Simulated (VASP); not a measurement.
Set up this calculation in VASP 6.6.1, as the native input.

```yaml
Task: relaxation of cell and atoms
Functional: PBE
Dispersion: D3(BJ)
Potentials_or_basis: VASP PAW PBE potentials, release 64 (Ba_sv)
Cutoff: 600 eV
k_mesh: 12 × 12 × 12
Occupations: gaussian, width 0.1 eV
Spin: no spin polarisation
Dipole_correction: no
Further_INCAR_settings: ALGO = Normal; EDIFF = 1e-06; IBRION = 2; EDIFFG = -0.005; NSW = 100; ISIF = 3
```

The structure of Ba lies in POSCAR:

```
Ba
1.0
   -2.4750000000      2.4750000000      2.4750000000
    2.4750000000     -2.4750000000      2.4750000000
    2.4750000000      2.4750000000     -2.4750000000
Ba
1
Direct
    0.0000000000      0.0000000000      0.0000000000
```

One way to write it, as run:

INCAR

```
SYSTEM = Ba
PREC = Accurate
ENCUT = 600
EDIFF = 1E-6
ISMEAR = 0
SIGMA = 0.1
LREAL = .False.
LASPH = .True.
NELM = 80
ALGO = Normal
ISIF = 3
LWAVE = .False.
LCHARG = .False.
GGA = PE
IVDW = 12
IBRION = 2
NSW = 100
EDIFFG = -0.005
```

KPOINTS

```
regular mesh
0
Gamma
  12 12 12
  0 0 0
```

Potentials or basis: VASP PAW PBE potentials, release 64 (Ba_sv).

Command:

```bash
$ cat potpaw_PBE.64/Ba_sv/POTCAR > POTCAR
$ mpirun -np 1 vasp_std > vasp.out
```

Results of the run:

```yaml
Relaxed_volume: 59.96 Å³/atom
Relaxed_cell: a = 4.271 Å, b = 4.271 Å, c = 4.271 Å, α = 109.47°, β = 109.47°, γ = 109.47°
Space_group_after_relaxing_to_0.1_Å: Im-3m (No. 229)
Energy_gained_by_relaxing: 0.2 meV/atom
Ionic_steps: 5
Pressure_after_relaxing: 0.0 GPa
Band_gap_on_the_k_mesh: zero (bands 5 and 6 overlap by 1.18 eV)
Dispersion_energy_per_atom: -0.209 eV
```

Caveat: spin-orbit coupling is left out, which moves the levels of the heavy elements.

Wall time 2.3 min on 1 thread of AMD EPYC 7R43 64-Core Processor (Zen 3) (shared host), peak memory 0.21 GiB.
